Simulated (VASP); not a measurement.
# CoO (F-43m) in VASP: a series of runs

CoO is run at these levels: PBE+U; tasks: single point.

All numbers are computed with VASP 6.6.1; they aren't measurements. Logs are shortened: lines on timing, memory, paths and dates and some standing lists are left out, and cuts for length are marked.

## (1) The cell of the first run

It takes space group F-43m (No. 216, cubic). Conventional cell: a = 4.639 Å, b = 4.639 Å, c = 4.639 Å, α = 90.00°, β = 90.00°, γ = 90.00°. Within 2.7 Å of Co (site symmetry -43m) lie 4 O at 2.01 Å. Within 2.7 Å of O (site symmetry -43m) lie 4 Co at 2.01 Å.

## (2) Single point, PBE+U, collinear spin, ferromagnetic start

INCAR reads:

```
SYSTEM = CoO
PREC     = Accurate       ! precision mode
ENCUT    = 700            ! plane-wave cutoff, eV
EDIFF    = 1E-6           ! SCF threshold, eV
ISMEAR   = 0              ! smearing method
SIGMA    = 0.02           ! smearing width, eV
LREAL    = .FALSE.        ! projectors in reciprocal space
LASPH    = .TRUE.         ! aspherical terms in the spheres
NELM     = 200            ! most SCF steps
ALGO     = Normal         ! electronic algorithm
ISIF     = 2              ! what is computed and relaxed
LWAVE    = .FALSE.        ! write WAVECAR
LCHARG   = .FALSE.        ! write CHGCAR
ISPIN    = 2              ! spin polarisation
MAGMOM   = 4.5 0          ! initial moments
LORBIT   = 11             ! projections on sites
LMAXMIX  = 4              ! l up to which the mixer works
LDAU     = .TRUE.         ! DFT+U
LDAUTYPE = 2            
LDAUL    = 2 -1           ! shell
LDAUU    = 3.32 0         ! U, eV
LDAUJ    = 0 0          
LDAUPRINT= 1            
GGA      = PE             ! functional
NBANDS   = 22             ! bands
GGA_COMPAT= .FALSE.
```

KPOINTS reads:

```
regular mesh
0
G
  14 14 14
  0 0 0
```

POSCAR reads:

```
CoO
1.0
    0.0000000000      2.3192549574      2.3192549574
    2.3192549574      0.0000000000      2.3192549574
    2.3192549574      2.3192549574      0.0000000000
Co O
1 1
Direct
    0.0000000000      0.0000000000      0.0000000000
    0.2500000000      0.2500000000      0.2500000000
```

Potentials or basis: VASP PAW PBE potentials, release 64 (Co_sv, O).

Command:

```sh
> cat potpaw_PBE.64/Co_sv/POTCAR potpaw_PBE.64/O/POTCAR > POTCAR
> mpirun -np 1 vasp_std > vasp.out
```

OUTCAR:

```text
SYSTEM = CoO
   PREC = Accurate
   ENCUT = 700
   EDIFF = 1E-6
   ISMEAR = 0
   LREAL = .FALSE.
   LASPH = .TRUE.
   NELM = 200
   ISIF = 2
   ISPIN = 2
   LORBIT = 11
   GGA = PE

 ion  position               nearest neighbor table
   1  0.000  0.000  0.000-   2 2.01   2 2.01   2 2.01   2 2.01
   2  0.250  0.250  0.250-   1 2.01   1 2.01   1 2.01   1 2.01

  LATTYP: Found a face centered cubic cell.
 ALAT       =     4.6385099148

  Lattice vectors:

 A1 = (   0.0000000000,   2.3192549574,   2.3192549574)
 A2 = (   2.3192549574,   0.0000000000,   2.3192549574)
 A3 = (   2.3192549574,   2.3192549574,   0.0000000000)

Analysis of symmetry for initial positions (statically):
=====================================================================
 Subroutine PRICEL returns:
 Original cell was already a primitive cell.

 Routine SETGRP: Setting up the symmetry group for a
 face centered cubic supercell.

 Subroutine GETGRP returns: Found 24 space group operations
 (whereof 24 operations were pure point group operations)
 out of a pool of 48 trial point group operations.

The static configuration has the point symmetry T_d .

Analysis of symmetry for dynamics (positions and initial velocities):
=====================================================================
 Subroutine PRICEL returns:
 Original cell was already a primitive cell.

 Routine SETGRP: Setting up the symmetry group for a
 face centered cubic supercell.

 Subroutine GETGRP returns: Found 24 space group operations
 (whereof 24 operations were pure point group operations)
 out of a pool of 48 trial point group operations.

The dynamic configuration has the point symmetry T_d .

Analysis of structural, dynamic, and magnetic symmetry:
=====================================================================
 Subroutine PRICEL returns:
 Original cell was already a primitive cell.

[... 172 lines left out ...]
  o =  0.0846  v =  0.0000  0.0000  0.0000  0.0000  0.0000  0.0000  0.0403  0.0000  0.9992 -0.0000      0.0000  0.0000  0.0000  0.0000  0.0000  0.0000  0.0000  0.0000  0.0000  0.0000
  o =  0.0846  v =  0.0000  0.0000  0.0000  0.0000  0.0000  0.0000  0.9992 -0.0000 -0.0403 -0.0000      0.0000  0.0000  0.0000  0.0000  0.0000  0.0000  0.0000  0.0000  0.0000  0.0000
  o =  0.9011  v =  0.0000  0.0000  0.0000  0.0000  0.0000  0.0000  0.0000 -0.4089  0.0000  0.9126      0.0000  0.0000  0.0000  0.0000  0.0000  0.0000  0.0000  0.0000  0.0000  0.0000
  o =  0.9011  v =  0.0000  0.0000  0.0000  0.0000  0.0000  0.0000 -0.0000  0.9126  0.0000  0.4089      0.0000  0.0000  0.0000  0.0000  0.0000  0.0000  0.0000  0.0000  0.0000  0.0000
  o =  0.9245  v =  0.0000 -0.0000  0.3653  0.0000  0.9309  0.0000  0.0000  0.0000  0.0000  0.0000      0.0000  0.0000  0.0000  0.0000  0.0000  0.0000  0.0000  0.0000  0.0000  0.0000
  o =  0.9245  v =  0.0000  0.0000 -0.9309 -0.0000  0.3653  0.0000  0.0000  0.0000  0.0000  0.0000      0.0000  0.0000  0.0000  0.0000  0.0000  0.0000  0.0000  0.0000  0.0000  0.0000
  o =  0.9323  v =  0.0000 -0.9939 -0.0000  0.1105 -0.0000  0.0000  0.0000  0.0000  0.0000  0.0000      0.0000  0.0000  0.0000  0.0000  0.0000  0.0000  0.0000  0.0000  0.0000  0.0000
  o =  0.9323  v =  0.0000 -0.1105  0.0000 -0.9939 -0.0000  0.0000  0.0000  0.0000  0.0000  0.0000      0.0000  0.0000  0.0000  0.0000  0.0000  0.0000  0.0000  0.0000  0.0000  0.0000
  o =  0.9323  v =  1.0000  0.0000  0.0000  0.0000  0.0000  0.0000  0.0000  0.0000  0.0000  0.0000      0.0000  0.0000  0.0000  0.0000  0.0000  0.0000  0.0000  0.0000  0.0000  0.0000

 number of electron      22.9999989 magnetization       3.0000805

 Free energy of the ion-electron system (eV)
  ---------------------------------------------------
  ext. energy  EPLUGINS =         0.00000000
  ---------------------------------------------------
  free energy    TOTEN  =       -11.84786550 eV

  energy without entropy =      -11.84786550  energy(sigma->0) =      -11.84786550

 E-fermi :   5.6328     XC(G=0): -10.8633

 val. band max:        5.4324287985   @ k =   0.0000   0.0000   0.0000
 cond. band min:       5.8459812202   @ k =   0.0000   0.0000   0.0000
 fundamental gap:      0.4135524217
 Fermi energy:         5.6327967791

 spin component 1

 k-point     1 :       0.0000    0.0000    0.0000
  band No.  band energies     occupation
      1     -90.7762      1.00000
      2     -54.0410      1.00000
      3     -54.0410      1.00000
      4     -54.0410      1.00000
      5     -13.1025      1.00000
      6      -0.4463      1.00000
[... 1193 lines left out ...]
     21      30.3155      0.00000
     22      31.2517      0.00000

 [... further k-points ...]

------------------------ aborting loop because EDIFF is reached ----------------------------------------

  FORCE on cell =-STRESS in cart. coord.  units (eV):
  Direction    XX          YY          ZZ          XY          YZ          ZX
  --------------------------------------------------------------------------------------
  -------------------------------------------------------------------------------------
  Total       -0.1977914     -0.1977914     -0.1977914      0.0000000      0.0000000     -0.0000000
  in kB      -12.7011356    -12.7011356    -12.7011356      0.0000000      0.0000000     -0.0000000
  external PRESSURE =     -12.7011356 kB  Pullay stress =       0.0000000 kB

 VOLUME and BASIS-vectors are now :
 -----------------------------------------------------------------------------
  energy-cutoff  :      700.00
  volume of cell :       24.95
      direct lattice vectors                 reciprocal lattice vectors
     0.000000000  2.319254957  2.319254957    -0.215586475  0.215586475  0.215586475
     2.319254957  0.000000000  2.319254957     0.215586475 -0.215586475  0.215586475
     2.319254957  2.319254957  0.000000000     0.215586475  0.215586475 -0.215586475

 POSITION                                       TOTAL-FORCE (eV/Angst)
 -----------------------------------------------------------------------------------
      0.00000      0.00000      0.00000        -0.000000      0.000000     -0.000000
      1.15963      1.15963      1.15963         0.000000     -0.000000      0.000000
 -----------------------------------------------------------------------------------
    total drift:                               -0.000000     -0.000000      0.000000

  FREE ENERGIE OF THE ION-ELECTRON SYSTEM (eV)
  ---------------------------------------------------
  free  energy   TOTEN  =       -11.8478654959 eV

  energy  without entropy=      -11.8478654959  energy(sigma->0) =      -11.84786550

 total charge

# of ion       s       p       d       tot
------------------------------------------
    1        2.165   6.077   6.676  14.919
    2        1.542   3.460   0.000   5.002
--------------------------------------------------
tot          3.707   9.537   6.676  19.920

 magnetization (x)

# of ion       s       p       d       tot
------------------------------------------
    1        0.013   0.021   2.585   2.620
    2        0.016   0.166   0.000   0.182
--------------------------------------------------
tot          0.030   0.188   2.585   2.802
```

OSZICAR:

```text
N       E                     dE             d eps       ncg     rms          rms(c)
DAV:   1     0.275244929977E+03    0.27524E+03   -0.14522E+04 11974   0.262E+03
DAV:   2    -0.799128744857E-01   -0.27532E+03   -0.25969E+03 13692   0.693E+02
DAV:   3    -0.134994479023E+02   -0.13420E+02   -0.13346E+02 12894   0.127E+02
DAV:   4    -0.136482883027E+02   -0.14884E+00   -0.14880E+00 10608   0.123E+01
DAV:   5    -0.136542752308E+02   -0.59869E-02   -0.59868E-02 13208   0.277E+00    0.193E+01
DAV:   6    -0.132739695859E+02    0.38031E+00   -0.37661E+01 14132   0.114E+02    0.364E+01
DAV:   7    -0.108074851643E+02    0.24665E+01   -0.12654E+01 11482   0.783E+01    0.880E+00
DAV:   8    -0.114339784194E+02   -0.62649E+00   -0.33274E+00 11204   0.112E+01    0.583E+00
DAV:   9    -0.117048793871E+02   -0.27090E+00   -0.77192E-01 14236   0.747E+00    0.305E+00
DAV:  10    -0.117901750802E+02   -0.85296E-01   -0.86572E-02 13146   0.540E+00    0.159E+00
DAV:  11    -0.118412729470E+02   -0.51098E-01   -0.46790E-02 12914   0.242E+00    0.707E-01
DAV:  12    -0.118475778388E+02   -0.63049E-02   -0.75543E-03 11886   0.980E-01    0.144E-01
DAV:  13    -0.118477457172E+02   -0.16788E-03   -0.72698E-04 10974   0.316E-01    0.612E-02
DAV:  14    -0.118478352044E+02   -0.89487E-04   -0.64985E-05 12530   0.130E-01    0.304E-02
DAV:  15    -0.118478587199E+02   -0.23515E-04   -0.26939E-05 11822   0.570E-02    0.204E-02
DAV:  16    -0.118478655310E+02   -0.68111E-05   -0.43419E-06 10994   0.259E-02    0.735E-03
DAV:  17    -0.118478654959E+02    0.35106E-07   -0.83158E-07  8620   0.173E-02
   1 F= -.11847865E+02 E0= -.11847865E+02  d E =-.147958E-48  mag=     3.0001
```

stdout:

```text
POSCAR found type information on POSCAR CoO
 POSCAR found :  2 types and       2 ions
 scaLAPACK will be used
 LDA part: xc-table for (Slater+PW92), standard interpolation
 POSCAR, INCAR and KPOINTS ok, starting setup
 FFT: planning ... GRIDC
 FFT: planning ... GRID_SOFT
 FFT: planning ... GRID
 WAVECAR not read
 entering main loop
```

Run time: 93 s. Hardware: 1 thread of Intel Xeon 6975P-C (Granite Rapids), shared host; peak memory 0.25 GiB.

Results:

```yaml
Free_energy: -11.8479 eV
Pressure: -1.3 GPa
Band_gap_on_the_k_mesh: 0.41 eV
Net_moment: 3.00 μB per cell
Site_moments: Co +2.62; O +0.18 μB
Valence_electrons_inside_the_program's_atomic_spheres: Co 14.92; O 5.00
```

Eigenvalues of the final occupation matrices:
| site | spin | trace | eigenvalues |
| --- | --- | --- | --- |
| site 1 d | 1 | 4.65 | 0.92 0.92 0.93 0.93 0.93 |
| site 1 d | 2 | 2.06 | 0.08 0.08 0.08 0.90 0.90 |

Caveat: a cell with one magnetic atom can't hold antiferromagnetic order, which such compounds often take. A k mesh can miss the band edges.

## (3) Single point, PBE+U, collinear spin, ferromagnetic start

This run uses another cell than the first one, of 11.98 Å³/atom.

INCAR reads:

```
SYSTEM = CoO
  ALGO = Normal
  EDIFF = 1E-6
  ENCUT = 700
  GGA = PE
  GGA_COMPAT = .FALSE.
  ISIF = 2
  ISMEAR = 0
  ISPIN = 2
  LASPH = .TRUE.
  LCHARG = .FALSE.
  LDAU = .TRUE.
  LDAUJ = 0 0
  LDAUL = 2 -1
  LDAUPRINT = 1
  LDAUTYPE = 2
  LDAUU = 3.32 0
  LMAXMIX = 4
  LORBIT = 11
  LREAL = .FALSE.
  LWAVE = .FALSE.
  MAGMOM = 3 0
  NBANDS = 22
  NELM = 200
  PREC = Accurate
  SIGMA = 0.02
```

KPOINTS reads:

```
k-points
0
G
  14 14 14
  0 0 0
```

POSCAR reads:

```
CoO
1.0
    0.0000000000      2.2879098318      2.2879098318
    2.2879098318      0.0000000000      2.2879098318
    2.2879098318      2.2879098318      0.0000000000
Co O
1 1
Direct
    0.0000000000      0.0000000000      0.0000000000
    0.2500000000      0.2500000000      0.2500000000
```

Potentials or basis: VASP PAW PBE potentials, release 64 (Co_sv, O).

Command:

```sh
> cat potpaw_PBE.64/Co_sv/POTCAR potpaw_PBE.64/O/POTCAR > POTCAR
> mpirun -np 1 vasp_std > vasp.out
```

Wall time 88 s (1 thread of Intel Xeon 6975P-C (Granite Rapids), shared host); peak memory 0.26 GiB.

Results (log left out):

- Free energy: -11.8344 eV
- Pressure: 4.4 GPa
- Band gap on the k mesh: 0.39 eV
- Net moment: 3.00 μB per cell
- Site moments: Co +2.61; O +0.19 μB
- Valence electrons inside the program's atomic spheres: Co 14.94; O 5.02

Levels at points of the mesh, in eV from the valence-band top:
Spin up:
```
           k point  band 10  band 11  band 12  band 13  band 14  band 15  band 16  band 17
(0.00, 0.00, 0.00)    -2.97     0.00     0.00     0.00     0.39    14.12    14.12    14.12
(0.50, 0.00, 0.00)    -3.02    -3.02    -0.79    -0.79     5.82     7.16    13.43    13.43
(0.50, 0.50, 0.00)    -2.70    -2.35    -2.35    -1.99     5.02     9.98    11.04    14.20
```
Spin down:
| k point | band 7 | band 8 | band 9 | band 10 | band 11 | band 12 | band 13 | band 14 |
| --- | --- | --- | --- | --- | --- | --- | --- | --- |
| (0.00, 0.00, 0.00) | -3.71 | -3.71 | -1.38 | -1.38 | 1.11 | 4.28 | 4.28 | 4.28 |
| (0.50, 0.00, 0.00) | -3.81 | -3.81 | -0.91 | -0.90 | 2.17 | 3.46 | 3.46 | 6.41 |
| (0.50, 0.50, 0.00) | -3.53 | -3.53 | -1.07 | -0.61 | 0.93 | 2.93 | 2.93 | 7.09 |

Eigenvalues of the final occupation matrices:
```tsv
site	spin	trace	eigenvalues
site 1 d	1	4.65	0.92 0.92 0.93 0.93 0.93
site 1 d	2	2.07	0.09 0.09 0.09 0.90 0.90
```

Caveat: the cell stands under pressure; a cell with one magnetic atom can't hold antiferromagnetic order, which such compounds often take.

## (4) Single point, PBE+U, collinear spin, ferromagnetic start

This run uses another cell than the first one, of 12.97 Å³/atom.

INCAR reads:

```
SYSTEM = CoO
  PREC = Accurate
  ENCUT = 700
  EDIFF = 1E-6
  ISMEAR = 0
  SIGMA = 0.02
  LREAL = .FALSE.
  LASPH = .TRUE.
  NELM = 200
  ALGO = Normal
  ISIF = 2
  LWAVE = .FALSE.
  LCHARG = .FALSE.
  ISPIN = 2
  MAGMOM = 3 0
  LORBIT = 11
  LMAXMIX = 4
  LDAU = .TRUE.
  LDAUTYPE = 2
  LDAUL = 2 -1
  LDAUU = 3.32 0
  LDAUJ = 0 0
  LDAUPRINT = 1
  GGA = PE
  NBANDS = 22
  GGA_COMPAT = .FALSE.
```

KPOINTS reads:

```
regular mesh
0
G
  14 14 14
  0 0 0
```

POSCAR reads:

```
CoO
1.0
    0.0000000000      2.3497749699      2.3497749699
    2.3497749699      0.0000000000      2.3497749699
    2.3497749699      2.3497749699      0.0000000000
Co O
1 1
Direct
    0.0000000000      0.0000000000      0.0000000000
    0.2500000000      0.2500000000      0.2500000000
```

Command:

```sh
> cat potpaw_PBE.64/Co_sv/POTCAR potpaw_PBE.64/O/POTCAR > POTCAR
> mpirun -np 1 vasp_std > vasp.out
```

Run time: 2.5 min. Hardware: 1 thread of Intel Xeon Platinum 8488C (Sapphire Rapids), shared host; peak memory 0.27 GiB.

It converged, with:

```
Free energy                                           : -11.8296 eV
Pressure                                              : -5.8 GPa
Band gap on the k mesh                                : 0.44 eV
Net moment                                            : 3.00 μB per cell
Site moments                                          : Co +2.63; O +0.17 μB
Valence electrons inside the program's atomic spheres : Co 14.90; O 4.98
```

Levels at points of the mesh, in eV from the valence-band top:
Spin up:
```
           k point  band 9  band 10  band 11  band 12  band 13  band 14  band 15  band 16  band 17  band 18
(0.00, 0.00, 0.00)   -2.81    -2.81     0.00     0.00     0.00     0.44    13.67    13.67    13.67    19.16
(0.50, 0.00, 0.00)   -3.53    -2.88    -2.88    -0.70    -0.70     5.61     7.03    13.07    13.07    16.61
(0.50, 0.50, 0.00)   -3.96    -2.59    -2.14    -2.14    -1.88     5.03     9.38    10.89    13.65    13.65
```
Spin down:
| k point | band 6 | band 7 | band 8 | band 9 | band 10 | band 11 | band 12 | band 13 | band 14 | band 15 |
| --- | --- | --- | --- | --- | --- | --- | --- | --- | --- | --- |
| (0.00, 0.00, 0.00) | -3.13 | -3.13 | -3.13 | -1.24 | -1.23 | 1.13 | 4.23 | 4.23 | 4.23 | 14.23 |
| (0.50, 0.00, 0.00) | -4.94 | -3.27 | -3.27 | -0.78 | -0.78 | 2.36 | 3.51 | 3.51 | 6.21 | 8.15 |
| (0.50, 0.50, 0.00) | -5.18 | -3.02 | -3.02 | -0.97 | -0.53 | 1.30 | 3.05 | 3.05 | 6.90 | 10.27 |

Eigenvalues of the final occupation matrices:
```tsv
site	spin	trace	eigenvalues
site 1 d	1	4.65	0.92 0.92 0.93 0.93 0.93
site 1 d	2	2.05	0.08 0.08 0.08 0.90 0.90
```

Caveat: the cell stands under tension; a cell with one magnetic atom can't hold antiferromagnetic order, which such compounds often take.

## (5) Overview

| cell | gap on the mesh (eV) | pressure (GPa) | moment (μB) |
| --- | --- | --- | --- |
| a = 3.280 Å, angles 60.0°, 2 atoms | 0.41 | -1.3 | 3.00 |
| a = 3.236 Å, angles 60.0°, 2 atoms | 0.39 | 4.4 | 3.00 |
| a = 3.323 Å, angles 60.0°, 2 atoms | 0.44 | -5.8 | 3.00 |

Alike in all rows: task single point; level PBE+U; potentials or basis VASP PAW PBE potentials, release 64 (Co_sv, O); spin collinear, ferromagnetic start; Co d U = 3.32 eV; k mesh 14 × 14 × 14; cutoff (eV) 700; smearing gaussian 0.02 eV.

Caveats: a cell with one magnetic atom can't hold antiferromagnetic order, which such compounds often take; the cell stands under pressure (at least some runs); the cell stands under tension (at least some runs).

Absolute energies hang on the potentials; compare differences alone.
